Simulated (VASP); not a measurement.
Set up this calculation in VASP 6.6.1, as the native input.

```yaml
Task: single point
Functional: LDA
Potentials_or_basis: VASP PAW LDA potentials, release 64 (Ga_d, P)
Cutoff: 520 eV
k_mesh: 9 × 9 × 9
Occupations: gaussian, width 0.05 eV
Spin: no spin polarisation
Dipole_correction: no
Further_INCAR_settings: ALGO = Normal; EDIFF = 1e-06; NBANDS = 26
```

The structure of GaP lies in POSCAR:

```
GaP
1.0
    2.0268998921      1.1702311983      5.9619233425
   -2.0268998921      1.1702311983      5.9619233425
    0.0000000000     -2.3404623966      5.9619233425
Ga P
2 2
Direct
    0.4359784395      0.4359784395      0.4359784395
    0.5640215605      0.5640215605      0.5640215605
    0.0580350955      0.0580350955      0.0580350955
    0.9419649045      0.9419649045      0.9419649045
```

The input as run:

INCAR

```
PREC = Accurate ; ENCUT = 520
EDIFF = 1E-6 ; ISMEAR = 0
SIGMA = 0.05 ; LREAL = False
LASPH = True ; NELM = 100
ALGO = Normal ; ISIF = 2
LWAVE = False ; LCHARG = False
NBANDS = 26
```

KPOINTS

```
regular mesh
0
Gamma
  9 9 9
```

Potentials or basis: VASP PAW LDA potentials, release 64 (Ga_d, P).

Run with:

```bash
$ cat potpaw_LDA.64/Ga_d/POTCAR potpaw_LDA.64/P/POTCAR > POTCAR
$ mpirun -np 1 vasp_std > vasp.out
```

It gave:

```yaml
Pressure: -2.6 GPa
Largest_force: 1.687 eV/Å
Band_gap_on_the_k_mesh: 0.07 eV (least direct gap 0.15 eV)
```

Caveat: the stress differs along the axes, from -10 to 13 GPa; semilocal functionals underestimate gaps, and a narrow one can read as zero; forces of over 1 eV/Å act on the atoms, so gaps and moduli don't describe the material at rest.

Run time: 3.9 min on 1 thread of Intel(R) Xeon(R) Platinum 8259CL CPU @ 2.50GHz (Skylake/Cascade Lake) (shared host), peak memory 0.35 GiB.
